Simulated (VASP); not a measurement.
Write the native input for VASP 6.6.1 that does the following.

- Task: single point
- Functional: r2SCAN
- Potentials or basis: VASP PAW PBE potentials, release 64 (Co, Sn_d)
- Cutoff: 660 eV
- k mesh: 10 × 10 × 10
- Occupations: gaussian, width 0.05 eV
- Spin: collinear spin
- Starting moments: [0.05, 0.05, 0.05, 0.0, 0.0, 0.0] μB
- Dipole correction: no
- Further INCAR settings: ALGO = Normal; EDIFF = 1e-06; NBANDS = 48

Crystal: CoSn.

```
Co Sn
1.0
     5.24781    0.00000    0.00000
    -2.62391    4.54474    0.00000
     0.00000    0.00000    4.19079
Co Sn
3 3
Direct
  0.00000 0.50000 0.00000
  0.50000 0.50000 0.00000
  0.50000 0.00000 0.00000
  0.66667 0.33333 0.50000
  0.33333 0.66667 0.50000
  0.00000 0.00000 0.00000
```

These files were run (other wordings do the same):

POSCAR

```
CoSn
1.0
    5.2478104269      0.0000000000      0.0000000000
   -2.6239052134      4.5447371439      0.0000000000
    0.0000000000      0.0000000000      4.1907936461
Co Sn
3 3
Direct
    0.0000000000      0.5000000000      0.0000000000
    0.5000000000      0.5000000000      0.0000000000
    0.5000000000      0.0000000000      0.0000000000
    0.6666666667      0.3333333333      0.5000000000
    0.3333333333      0.6666666667      0.5000000000
    0.0000000000      0.0000000000      0.0000000000
```

INCAR.step1

```
SYSTEM = CoSn
ALGO = Normal
EDIFF = 1E-5
ENCUT = 660
GGA = PE
GGA_COMPAT = .FALSE.
ISMEAR = 0
ISPIN = 2
KPAR = 4
LASPH = .TRUE.
LCHARG = .FALSE.
LMAXMIX = 4
LREAL = .FALSE.
LWAVE = .TRUE.
MAGMOM = 0.05 0.05 0.05 0 0 0
NBANDS = 48
NELM = 200
PREC = Accurate
SIGMA = 0.05
```

INCAR.step2

```
SYSTEM = CoSn
ALGO = Normal
EDIFF = 1E-6
ENCUT = 660
GGA_COMPAT = .FALSE.
ISIF = 2
ISMEAR = 0
ISPIN = 2
ISTART = 1
KPAR = 4
LASPH = .TRUE.
LCHARG = .FALSE.
LMAXMIX = 4
LMIXTAU = .TRUE.
LORBIT = 11
LREAL = .FALSE.
LWAVE = .FALSE.
MAGMOM = 0.05 0.05 0.05 0 0 0
METAGGA = R2SCAN
NBANDS = 48
NELM = 200
PREC = Accurate
SIGMA = 0.05
```

KPOINTS

```
k-points
0
G
  10 10 10
  0 0 0
```

Potentials or basis: VASP PAW PBE potentials, release 64 (Co, Sn_d).

Command:

```sh
$ cat potpaw_PBE.64/Co/POTCAR potpaw_PBE.64/Sn_d/POTCAR > POTCAR
$ cp INCAR.step1 INCAR
$ mpirun -np 4 vasp_std > vasp.out
$ cp INCAR.step2 INCAR
$ mpirun -np 4 vasp_std > vasp.out
```

It gave:

- Pressure: -0.2 GPa
- Net moment: 0.00 μB per cell
- Valence electrons inside the program's atomic spheres: Co 8.41; Sn 12.50, 12.34 (each value once)

Caveat: the PAW data sets were made with another functional, which shifts forces and pressure a little.

Run time: 18 min on 4 MPI ranks on Intel(R) Xeon(R) Platinum 8488C (Sapphire Rapids) (shared host), peak memory 0.94 GiB a rank.
